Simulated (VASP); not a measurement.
Wanted: the native input for a VASP 6.6.1 run.

```yaml
Task: single point
Functional: PBE
Potentials_or_basis: VASP PAW PBE potentials, release 64 (Ga_d, N)
Cutoff: 600 eV
k_mesh: 6 × 6 × 4
Occupations: gaussian, width 0.1 eV
Spin: no spin polarisation
Dipole_correction: no
Further_INCAR_settings: ALGO = Normal; EDIFF = 1e-06; NBANDS = 26
```

The structure of GaN lies in POSCAR:

```
GaN
1.0
    3.1900000000      0.0000000000      0.0000000000
   -1.5950000000      2.7626210000      0.0000000000
    0.0000000000      0.0000000000      5.1900000000
Ga N
2 2
Direct
    0.3333333000      0.6666667000      0.0000000000
    0.6666667000      0.3333333000      0.5000000000
    0.3333333000      0.6666667000      0.3770000000
    0.6666667000      0.3333333000      0.8770000000
```

One way to write it, as run:

INCAR

```
  PREC = Accurate
  ENCUT = 600
  EDIFF = 1E-6
  ISMEAR = 0
  SIGMA = 0.1
  LREAL = F
  LASPH = T
  NELM = 120
  ALGO = Normal
  ISIF = 2
  LWAVE = F
  LCHARG = T
  GGA = PE
  LELF = T
  LVHAR = T
  NBANDS = 26
  GGA_COMPAT = F
```

KPOINTS

```
regular mesh
0
Gamma
  6 6 4
```

Potentials or basis: VASP PAW PBE potentials, release 64 (Ga_d, N).

The run is started by

```console
$ cat potpaw_PBE.64/Ga_d/POTCAR potpaw_PBE.64/N/POTCAR > POTCAR
$ mpirun -np 1 vasp_std > vasp.out
```

Results of the run:

* Pressure: 5.0 GPa
* Largest force: 0.008 eV/Å
* Band gap on the k mesh: 1.91 eV

Caveat: the cell stands under pressure.

Wall time 37 s on 1 thread of Intel Xeon 8481C (shared host), peak memory 0.18 GiB.
